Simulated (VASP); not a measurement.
The system is PrYSe3.

```xyz
5
Lattice="5.7714 0.0000 0.0000 -2.8857 4.9982 0.0000 0.0000 0.0000 5.2107" Properties=species:S:1:pos:R:3 pbc="T T T"
Pr    0.0000    0.0000    0.0000
Y     0.0000    0.0000    2.6053
Se   -1.0242    3.9234    2.6053
Se    0.0000    2.1494    2.6053
Se    1.0242    3.9234    2.6053
```

The cell was generated, and may not be a known phase.

* Program: VASP 6.6.1
* Task: relaxation of cell and atoms
* Functional: PBE
* Potentials or basis: VASP PAW PBE potentials, release 64 (Pr_3, Y_sv, Se), 4f in core
* Cutoff: 500 eV
* k mesh: 3 × 3 × 3
* Occupations: gaussian, width 0.15 eV
* Spin: no spin polarisation

At the start: pressure 46.5 GPa; volume 30.06 Å³/atom.

Problem. Where does the relaxation end?

Solution. Over 10 steps the energy falls by 2717.2 meV/atom and the volume is 63.75 Å³/atom (+112.0 %); space group P-6m2 (No. 187, to 0.1 Å) before and after.

The path:
```
step  energy change (eV)  largest force (eV/Å)  pressure (GPa)  volume (Å³)
   1              0.0000                6.8979           46.55       150.31
   2            -12.4408                2.0210           -2.29       415.05
   3            -13.2373                0.7406            2.97       268.56
   4            -13.4920                0.6098           -0.39       322.95
   5            -13.5250                0.2947            0.21       308.77
   6            -13.5245                0.2040            0.40       304.94
   7            -13.5767                0.0524            0.36       311.07
   8            -13.5788                0.1284            0.36       312.76
   9            -13.5852                0.1106           -0.08       320.49
  10            -13.5858                0.0585            0.02       318.73
```

Final structure:
```
CELL_PARAMETERS angstrom
7.95080 0.00000 0.00000
-3.97540 6.88559 0.00000
0.00000 0.00000 5.82191
ATOMIC_POSITIONS crystal
Pr 0.00000 0.00000 0.00000
Y 0.00000 0.00000 0.50000
Se 0.18777 0.81223 0.50000
Se 0.18777 0.37554 0.50000
Se 0.62446 0.81223 0.50000
```

Caveat: the k points lie up to 0.36 Å⁻¹ apart in the final cell; the volume moved by over 15 % at a fixed basis, so the end points are rough; this functional lacks dispersion, which binds layers or chains, so the pressure and a relaxed spacing across them are unreliable; the run has no spin polarisation; the relaxation stopped at a loose force limit of 0.08 eV/Å, so its end isn't a converged minimum.

Time and hardware: the PBE cell relaxation behind this (5 atoms in its input) took 5.1 min of wall time on one MPI rank of AMD EPYC 7R13 (Zen 3). Launch command: `mpirun -np 1 vasp_std > vasp.out`. The host was shared, so the time is rough.
